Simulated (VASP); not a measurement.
Here is a VASP 6.6.1 calculation.

File INCAR:

```
SYSTEM = SiC
  PREC = Accurate
  ENCUT = 600
  EDIFF = 1E-6
  ISMEAR = 0
  SIGMA = 0.02
  LREAL = .FALSE.
  LASPH = .TRUE.
  NELM = 120
  ALGO = Normal
  ISIF = 2
  LWAVE = .FALSE.
  LCHARG = .FALSE.
  GGA = CA
  NBANDS = 16
  GGA_COMPAT = .FALSE.
```

Contents of KPOINTS:

```
Automatic mesh
0
G
  12 12 6
  0 0 0
```

The input POSCAR:

```
SiC
1.0
    3.0563617581      0.0000000000      0.0000000000
   -1.5281808791      2.6468869257      0.0000000000
    0.0000000000      0.0000000000      5.0159155081
Si C
2 2
Direct
    0.3333333333      0.6666666667      0.0010956159
    0.6666666667      0.3333333333      0.5010956159
    0.3333333333      0.6666666667      0.3769043841
    0.6666666667      0.3333333333      0.8769043841
```

Potentials or basis: VASP PAW LDA potentials, release 64 (Si, C).

Run with:

```console
$ cat potpaw_LDA.64/Si/POTCAR potpaw_LDA.64/C/POTCAR > POTCAR
$ mpirun -np 1 vasp_std > vasp.out
```

Q: Predict the pressure.

A: 0.2 GPa.

Q: Predict the band gap on the k mesh.

A: 2.12 eV (least direct gap 3.91 eV).

A k mesh can miss the band edges.

Time and hardware: the LDA single point behind this (4 atoms in its input) needed 32 s on one MPI rank of Intel Xeon 8481C. The host was shared, so the time is rough.
